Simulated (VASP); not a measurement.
# H22SO10 in VASP: a series of runs, part 2 of 2

VASP 6.6.1. Earlier steps stand in the parts before.

## Step 3: Single point, PBE+D3(BJ)

This run uses another cell than the first one, of 7.31 Å³/atom, 1.301 times its volume.

Input file INCAR:

```
  PREC = Accurate
  ENCUT = 520
  EDIFF = 1E-6
  ISMEAR = -1
  SIGMA = 0.02
  LREAL = Auto
  LASPH = T
  NELM = 120
  ALGO = Normal
  ISIF = 2
  LWAVE = F
  LCHARG = F
  GGA = PE
  IVDW = 12
  NBANDS = 66
  GGA_COMPAT = F
```

Input file KPOINTS:

```
Automatic mesh
0
Gamma
  1 1 1
```

Input file POSCAR:

```
H22SO10
1.0
    6.2263160000      0.0000000000      0.0000000000
    0.0000000000      6.2263160000      0.0000000000
    0.0000000000      0.0000000000      6.2263160000
O H S
10 22 1
Direct
    0.6341631231      0.1742924709      0.8685071558
    0.8159399555      0.7622484949      1.1126964966
    0.9422265108      1.0808959905      0.4054082703
    1.0325367360      0.3906804602      0.7229796881
    0.1975485986      0.1515342299      0.0114835161
    0.6720988784      0.4315714140      0.2565562043
    0.1772958520      0.4849898399      0.3051242500
    0.2929822386      0.0199957728      0.4925866275
    0.1464750584      0.7714674295      0.8076204292
    0.4275722594      0.8489771480      0.1843626311
    0.6294894124      0.2664978777      1.0187725776
    0.7234293923      0.0485198631      0.9052544073
    0.9479762993      0.7499940575      1.1940447610
    0.8743854311      0.7886364907      0.9689196629
    0.7996060592      1.0436669131      0.3624294045
    0.9794716490      0.9422746934      0.4699086908
    1.1499898174      0.2880033715      0.7954302352
    0.9814471350      0.3035021030      0.5991504447
    0.0697362614      0.1165054906      0.0946305970
    0.2964513847      0.0369560427      0.0861665229
    0.7002856906      0.3745714159      0.3926077636
    0.7858097790      0.5145418254      0.1951876519
    0.2925485953      0.5682332859      0.3709256003
    0.2113609396      0.4727193416      0.1447404854
    0.2955680373      0.0321377842      0.6545282957
    0.4303507885     -0.0001766695      0.4255485909
    0.0548960252      0.6391098685      0.8263634547
    0.1146424306      0.9072780758      0.8747869527
    0.5713651540      0.7785181478      0.1651217188
    0.3357523132      0.7245215309      0.1017294978
    0.7882189083      0.5505342164      0.7179205167
    0.5055638037      0.5467438530      0.7125401281
    0.6379695473      0.6928655725      0.6633296479
```

Potentials or basis: VASP PAW PBE potentials, release 64 (O, H, S).

On the command line:

```sh
cat potpaw_PBE.64/O/POTCAR potpaw_PBE.64/H/POTCAR potpaw_PBE.64/S/POTCAR > POTCAR
mpirun -np 1 vasp_gam > vasp.out
```

OUTCAR:

```text
PREC = Accurate
   ENCUT = 520
   EDIFF = 1E-6
   ISMEAR = -1
   LREAL = Auto
   LASPH = T
   NELM = 120
   ISIF = 2
   GGA = PE
   IVDW = 12
 IVDW          = 12

 ion  position               nearest neighbor table
   1  0.634  0.174  0.869-  12 0.99  11 1.10
   2  0.816  0.762  0.113-  13 0.97  14 0.98
   3  0.942  0.081  0.405-  15 0.96  16 0.98
   4  0.033  0.391  0.723-  18 1.00  17 1.07
   5  0.198  0.152  0.011-  19 0.97  20 1.05
   6  0.672  0.432  0.257-  21 0.94  22 0.96
   7  0.177  0.485  0.305-  23 0.98  24 1.02
   8  0.293  0.020  0.493-  26 0.96  25 1.01
   9  0.146  0.771  0.808-  28 0.96  27 1.01
  10  0.428  0.849  0.184-  29 1.00  30 1.09
  11  0.629  0.266  0.019-   1 1.10
  12  0.723  0.049  0.905-   1 0.99
  13  0.948  0.750  0.194-   2 0.97
  14  0.874  0.789  0.969-   2 0.98
  15  0.800  0.044  0.362-   3 0.96
  16  0.979  0.942  0.470-   3 0.98
[... 14 lines left out ...]
  31  0.788  0.551  0.718-  33 1.33
  32  0.506  0.547  0.713-  33 1.27
  33  0.638  0.693  0.663-  32 1.27  31 1.33

  LATTYP: Found a simple cubic cell.
 ALAT       =     6.2263160000

  Lattice vectors:

 A1 = (   6.2263160000,   0.0000000000,   0.0000000000)
 A2 = (   0.0000000000,   6.2263160000,   0.0000000000)
 A3 = (   0.0000000000,   0.0000000000,   6.2263160000)

Analysis of symmetry for initial positions (statically):
=====================================================================
 Subroutine PRICEL returns:
 Original cell was already a primitive cell.

 Routine SETGRP: Setting up the symmetry group for a
 simple cubic supercell.

 Subroutine GETGRP returns: Found  1 space group operations
 (whereof  1 operations were pure point group operations)
 out of a pool of 48 trial point group operations.

The static configuration has the point symmetry C_1 .

Analysis of symmetry for dynamics (positions and initial velocities):
=====================================================================
 Subroutine PRICEL returns:
 Original cell was already a primitive cell.

 Routine SETGRP: Setting up the symmetry group for a
 simple cubic supercell.

 Subroutine GETGRP returns: Found  1 space group operations
 (whereof  1 operations were pure point group operations)
 out of a pool of 48 trial point group operations.

The dynamic configuration has the point symmetry C_1 .

 Subroutine INISYM returns: Found  1 space group operations
 (whereof  1 operations are pure point group operations),
 and found     1 'primitive' translations

----------------------------------------------------------------------------------------

                                     Primitive cell

  volume of cell :     241.3757

  direct lattice vectors                    reciprocal lattice vectors
     6.226316000  0.000000000  0.000000000     0.160608617  0.000000000  0.000000000
     0.000000000  6.226316000  0.000000000     0.000000000  0.160608617  0.000000000
     0.000000000  0.000000000  6.226316000     0.000000000  0.000000000  0.160608617

  length of vectors
     6.226316000  6.226316000  6.226316000     0.160608617  0.160608617  0.160608617

  position of ions in fractional coordinates (direct lattice)
     0.634163123  0.174292471  0.868507156
     0.815939955  0.762248495  0.112696497
     0.942226511  0.080895990  0.405408270
     0.032536736  0.390680460  0.722979688
     0.197548599  0.151534230  0.011483516
     0.672098878  0.431571414  0.256556204
[... 25 lines left out ...]
     0.505563804  0.546743853  0.712540128
     0.637969547  0.692865572  0.663329648

  ion indices of the primitive-cell ions
   primitive index   ion index
                 1           1
                 2           2
                 3           3
                 4           4
                 5           5
                 6           6
[... 25 lines left out ...]
                32          32
                33          33

----------------------------------------------------------------------------------------

 KPOINTS: Automatic mesh

Automatic generation of k-mesh.
 Grid dimensions read from file:
 generate k-points for:    1    1    1

 Generating k-lattice:

  Cartesian coordinates                     Fractional coordinates (reciprocal lattice)
     0.160608617  0.000000000  0.000000000     1.000000000  0.000000000  0.000000000
     0.000000000  0.160608617  0.000000000     0.000000000  1.000000000  0.000000000
     0.000000000  0.000000000  0.160608617     0.000000000  0.000000000  1.000000000

  Length of vectors
     0.160608617  0.160608617  0.160608617

  Shift w.r.t. Gamma in fractional coordinates (k-lattice)
     0.000000000  0.000000000  0.000000000

 Subroutine IBZKPT returns following result:
 ===========================================

 Found      1 irreducible k-points:

 Following reciprocal coordinates:
            Coordinates               Weight
  0.000000  0.000000  0.000000      1.000000
   k-points           NKPTS =      1   k-points in BZ     NKDIM =      1   number of bands    NBANDS=     66
   number of dos      NEDOS =    301   number of ions     NIONS =     33
   total plane-waves  NPLWV = 110592
   dimension x,y,z NGX =    48 NGY =   48 NGZ =   48
   dimension x,y,z NGXF=    96 NGYF=   96 NGZF=   96
   ions per type =              10  22   1
   NGX,Y,Z   is equivalent  to a cutoff of  12.82, 12.82, 12.82 a.u.
   NGXF,Y,Z  is equivalent  to a cutoff of  25.63, 25.63, 25.63 a.u.
 SYSTEM =  unknown system
   PREC   = accura    normal or accurate (medium, high low for compatibility)
   ISTART =      0    job   : 0-new  1-cont  2-samecut
   ICHARG =      2    charge: 1-file 2-atom 10-const
   ISPIN  =      1    spin polarized calculation?
   LNONCOLLINEAR =      F non collinear calculations
   LSORBIT =      F    spin-orbit coupling
   LASPH  =      T    aspherical Exc in radial PAW
   ENCUT  =  520.0 eV  38.22 Ry    6.18 a.u.  11.58 11.58 11.58*2*pi/ulx,y,z
   NELM   =    120;   NELMIN=  2; NELMDL= -5     # of ELM steps
   EDIFF  = 0.1E-05   stopping-criterion for ELM
   LREAL  =      T    real-space projection
   EDIFFG = 0.1E-04   stopping-criterion for IOM
   NSW    =      0    number of steps for IOM
   IBRION =     -1    ionic relax: 0-MD 1-quasi-New 2-CG
   NFREE  =      0    steps in history (QN), initial steepest desc. (CG)
   ISIF   =      2    stress and relaxation
   ISYM   =      2    0-nonsym 1-usesym 2-fastsym
   POTIM  = 0.5000    time-step for ionic-motion
   TEBEG  =    0.0;   TEEND  =   0.0 temperature during run
   PSTRESS=    0.0 pullay stress
   NELECT =      88.0000    total number of electrons
   NUPDOWN=      -1.0000    fix difference up-down
   EMIN   =  10.00;   EMAX   =-10.00  energy-range for DOS
   EFERMI =   0.00;   METHOD = LEGACY
   ISMEAR =    -1;   SIGMA  =   0.02  broadening in eV -4-tet -1-fermi 0-gaus
   EFERMI_NEDOS =   21; number of points for ismear=-14 and -15
   IALGO  =     38    algorithm
   IMIX   =      4    mixing-type and parameters
     AMIX     =   0.40;   BMIX     =  1.00
     AMIX_MAG =   1.60;   BMIX_MAG =  1.00
  volume/ion in A,a.u.               =       7.31        49.36
  Fermi-wavevector in a.u.,A,eV,Ry     =   1.169512  2.210057 18.609471  1.367758
  Thomas-Fermi vector in A             =   2.305983
   LORBIT       =      0    0 simple, 1 ext, 2 COOP (PROOUT), +10 PAW based schemes
   GGA     = PE    functional components
   LHFCALC =     F    Hartree Fock is set to
   AEXX    =    0.0000 exact exchange contribution
   IVDW    =    12    specifies the selected vdW correction
   LEPSILON=     F    determine dielectric tensor
   LRPA    =     F    only Hartree local field effects (RPA)
 non-spin polarized calculation
  energy-cutoff  :      520.00
  volume of cell :      241.38
 maximum number of plane-waves:      3310
 NGX is ok and might be reduce to    48
   NGX = 23   NGY = 23   NGZ = 23

 number of electron      88.0000002 magnetization

 Free energy of the ion-electron system (eV)
  ---------------------------------------------------
  ext. energy  EPLUGINS =         0.00000000
  ---------------------------------------------------
  free energy    TOTEN  =      -151.28465030 eV

  energy without entropy =     -151.28465030  energy(sigma->0) =     -151.28465030

 E-fermi :  -0.3615     XC(G=0):  -8.4958

 val. band max:       -0.8640501898   @ k =   0.0000   0.0000   0.0000
 cond. band min:       2.6954410065   @ k =   0.0000   0.0000   0.0000
 fundamental gap:      3.5594911963
 Fermi energy:        -0.3614522269

 k-point     1 :       0.0000    0.0000    0.0000
  band No.  band energies     occupation
      1     -22.2611      2.00000
      2     -21.0648      2.00000
      3     -20.8141      2.00000
      4     -20.5365      2.00000
      5     -20.2444      2.00000
      6     -20.0000      2.00000
[... 48 lines left out ...]
     55       8.0342      0.00000
     56       8.1258      0.00000
 [bands above 56 left out]

------------------------ aborting loop because EDIFF is reached ----------------------------------------

 Edisp (eV)   -1.84847

 E8    (eV) :    -0.4114

  FORCE on cell =-STRESS in cart. coord.  units (eV):
  Direction    XX          YY          ZZ          XY          YZ          ZX
  --------------------------------------------------------------------------------------
  -------------------------------------------------------------------------------------
  Total      15.71125     5.45259     3.36452     1.06971    -2.22294    -2.18118
  in kB     104.28647    36.19261    22.33266     7.10040   -14.75517   -14.47800
  external pressure =       54.27 kB  Pullay stress =        0.00 kB

 VOLUME and BASIS-vectors are now :
 -----------------------------------------------------------------------------
  energy-cutoff  :      520.00
  volume of cell :      241.38
      direct lattice vectors                 reciprocal lattice vectors
     6.226316000  0.000000000  0.000000000     0.160608617  0.000000000  0.000000000
     0.000000000  6.226316000  0.000000000     0.000000000  0.160608617  0.000000000
     0.000000000  0.000000000  6.226316000     0.000000000  0.000000000  0.160608617

 POSITION                                       TOTAL-FORCE (eV/Angst)
 -----------------------------------------------------------------------------------
      3.94850      1.08520      5.40760         0.173186      1.274844      2.796505
      5.08030      4.74600      0.70168         1.477165      0.637721     -0.729422
      5.86660      0.50368      2.52420        -1.036488     -0.483260     -0.095052
      0.20258      2.43250      4.50150         1.743098     -1.784604      0.624380
      1.23000      0.94350      0.07150         0.392690     -1.848362      0.652419
      4.18470      2.68710      1.59740        -2.114453     -1.283350     -1.940517
[... 25 lines left out ...]
      3.14780      3.40420      4.43650        -2.008010     -1.511013      0.466299
      3.97220      4.31400      4.13010         1.002076      1.770035     -0.553304
 -----------------------------------------------------------------------------------
    total drift:                               -0.009214      0.005067      0.008698

  FREE ENERGIE OF THE ION-ELECTRON SYSTEM (eV)
  ---------------------------------------------------
  free  energy   TOTEN  =      -153.1331162497 eV

  energy  without entropy=     -153.1331162496  energy(sigma->0) =     -153.13311625
```

Wall time 26 s (1 thread of Intel Xeon Platinum 8559C (Emerald Rapids), shared host); peak memory 0.3 GiB.

What came out:

```
Free energy                : -153.1331 eV
Pressure                   : 5.4 GPa
Largest force              : 4.594 eV/Å
Band gap on the k mesh     : 3.56 eV
Dispersion energy per atom : -0.056 eV
```

Forces in eV/Å, atoms in the order of the input:
```
O    0.173  1.275  2.797
O    1.477  0.638 -0.729
O   -1.036 -0.483 -0.095
O    1.743 -1.785  0.624
O    0.393 -1.848  0.652
O   -2.114 -1.283 -1.941
O   -0.299  0.664 -2.021
O   -0.162  0.649  2.616
O    0.022 -1.443 -0.019
O   -1.266 -3.599 -2.558
H    0.252 -1.738 -2.507
H   -0.722  0.798 -0.172
H    0.483 -0.143  0.806
H   -0.593 -0.183 -0.112
H   -1.185  0.367 -0.469
H    0.972  0.445  0.266
H   -2.102  1.559 -0.683
H    0.378  0.297  0.281
H   -0.487  0.883  0.496
H    0.392  1.218 -0.809
H    0.672 -0.432  1.489
H    0.694  0.155  0.183
H    0.011 -0.039 -0.130
H   -0.047 -0.446  2.168
H    1.036 -0.158 -2.022
H    0.158 -0.200  0.665
H    0.645  0.575 -0.630
H   -0.252  0.603  0.535
H   -0.360  0.892  0.020
H    1.537  2.850  1.525
H    0.594 -0.348 -0.138
H   -2.008 -1.511  0.466
S    1.002  1.770 -0.553
```

Stress tensor (GPa, compression positive):
```
10.43  0.71 -1.45
 0.71  3.62 -1.48
-1.45 -1.48  2.23
```

Caveat: the k points lie up to 1.01 Å⁻¹ apart.

## Step 4: Single point, PBE+D3(BJ)

This run uses another cell than the first one, of 8.85 Å³/atom, 1.574 times its volume.

Input file INCAR:

```
SYSTEM = H22SO10
PREC     = Accurate       ! precision mode
ENCUT    = 520            ! plane-wave cutoff, eV
EDIFF    = 1E-6           ! SCF threshold, eV
ISMEAR   = -1             ! smearing method
SIGMA    = 0.02           ! smearing width, eV
LREAL    = Auto         
LASPH    = .True.         ! aspherical terms in the spheres
NELM     = 120            ! most SCF steps
ALGO     = Normal         ! electronic algorithm
ISIF     = 2              ! what is computed and relaxed
LWAVE    = .False.        ! write WAVECAR
LCHARG   = .False.        ! write CHGCAR
GGA      = PE             ! functional
IVDW     = 12             ! dispersion correction
NBANDS   = 66             ! bands
GGA_COMPAT= .False.
```

Input file KPOINTS:

```
Automatic mesh
0
Gamma
  1 1 1
  0 0 0
```

Input file POSCAR:

```
H22SO10
1.0
    6.6356380000      0.0000000000      0.0000000000
    0.0000000000      6.6356380000      0.0000000000
    0.0000000000      0.0000000000      6.6356380000
O H S
10 22 1
Direct
    0.5993244357     -0.0172101010      0.8608667320
    0.8910220841      0.8260245661      1.0451293455
    0.8950910221      0.9738023684      0.4093200985
    1.0185154766      0.2231887876      0.7035495306
    0.1547552775      0.2254040983      0.1915264214
    0.8957691785      0.4641754116     -0.0142714235
    0.2255095893      0.5893329323      0.3927580136
    0.4180758504      0.1692376829      0.5719570597
    0.2333912730      0.9545276581      0.8833513823
    0.5564950951      0.9592898226      0.2538565244
    0.4551936076     -0.0099161527      0.8174647261
    0.5801853567     -0.0728490614      0.9959856159
    0.7909864884      0.9171989189      0.9982913474
    0.8537234852      0.6943115342      1.0118394041
    0.7676880505      0.9269342300      0.3449103161
    0.9812922284      0.8652370729      0.3596639841
    0.9540152733      0.3466885927      0.7721036018
    0.9274616849      0.1502493053      0.5941704475
    0.2727846215      0.1812184450      0.1164620493
    0.1032907461      0.0986190024      0.2315376457
    0.7540646431      0.4399124847     -0.0740094622
    0.9527192412      0.3395152056      0.0401920659
    0.1310198055      0.4770453120      0.4091543270
    0.2716242206      0.6533207508      0.5081048725
    0.3121930401      0.2768535595      0.5523055959
    0.4118970926      0.1599846164      0.7176401124
    0.1111724298      1.0255833727      0.8452239257
    0.1969064617      0.8520808399      0.9723556348
    0.4728407427      1.0387094655      0.3701678723
    0.4804210236      0.8355639654      0.1942842572
    0.5215022278      0.4371094385      0.5729064786
    0.3722626219      0.5523960168      0.7699937821
    0.5637589031      0.5842995052      0.7050113343
```

On the command line:

```sh
cat potpaw_PBE.64/O/POTCAR potpaw_PBE.64/H/POTCAR potpaw_PBE.64/S/POTCAR > POTCAR
mpirun -np 1 vasp_gam > vasp.out
```

It took 26 s on 1 thread of Intel Xeon Platinum 8559C (Emerald Rapids), shared host; peak memory 0.32 GiB.

The run converged. Its results:

```
Free energy                : -154.1995 eV
Pressure                   : 5.0 GPa
Largest force              : 3.316 eV/Å
Band gap on the k mesh     : 3.97 eV
Dispersion energy per atom : -0.045 eV
```

Forces in eV/Å, atoms in the order of the input:
```
O    0.040  0.372 -0.524
O    1.806  1.676  1.374
O    0.616 -0.383  0.458
O   -1.469  0.342 -1.218
O    0.789  1.238 -0.395
O   -1.809 -0.795 -1.082
O   -0.874 -0.813 -3.093
O   -1.248  1.552 -1.128
O    0.972  0.814 -1.117
O   -2.967 -0.880  0.590
H    0.584 -1.146  0.691
H   -0.449  0.834 -0.242
H    0.264  0.698 -0.693
H   -0.153 -1.972 -0.426
H   -0.219  0.694  0.179
H    0.336 -0.027  0.351
H    0.521 -1.434 -0.849
H    1.251  0.827  1.447
H    0.169  0.333 -0.324
H   -1.389 -1.290  0.849
H    1.358 -0.016  0.756
H    0.219 -0.179  0.664
H    0.262  0.404  0.313
H    0.350  0.801  2.373
H    0.384 -1.458 -0.374
H    0.283  0.172 -0.126
H   -0.710  0.563 -0.504
H   -1.050 -1.595  1.261
H    1.023 -1.549 -1.406
H    0.630  1.890  2.065
H    0.661 -0.355 -0.148
H    0.185  0.275  0.358
S   -0.366  0.408 -0.081
```

Stress tensor (GPa, compression positive):
```
 5.08 -0.37  0.79
-0.37  4.87 -2.15
 0.79 -2.15  4.99
```

Levels at points of the mesh, in eV from the valence-band top:
```csv
k point,band 40,band 41,band 42,band 43,band 44,band 45,band 46,band 47,band 48,band 49
"(0.00, 0.00, 0.00)",-0.76,-0.66,-0.57,-0.16,0.00,3.97,5.22,6.78,7.12,7.28
```

Caveat: the k points lie up to 0.95 Å⁻¹ apart.

## Step 5: Overview

```tsv
cell	gap on the mesh (eV)	pressure (GPa)	largest force (eV/Å)
a = 5.704 Å, 33 atoms	3.53	16.0	4.45
a = 6.226 Å, 33 atoms	3.56	5.4	4.59
a = 6.636 Å, 33 atoms	3.97	5.0	3.32
```

Alike in all rows: task single point; level PBE+D3(BJ); potentials or basis VASP PAW PBE potentials, release 64 (O, H, S); no spin polarisation; k mesh 1 × 1 × 1; cutoff (eV) 520; smearing fermi-dirac 0.02 eV.

Caveats: all runs use coarse meshes.

Total energies depend on the potentials used, so only differences within one code and one set of settings carry meaning.
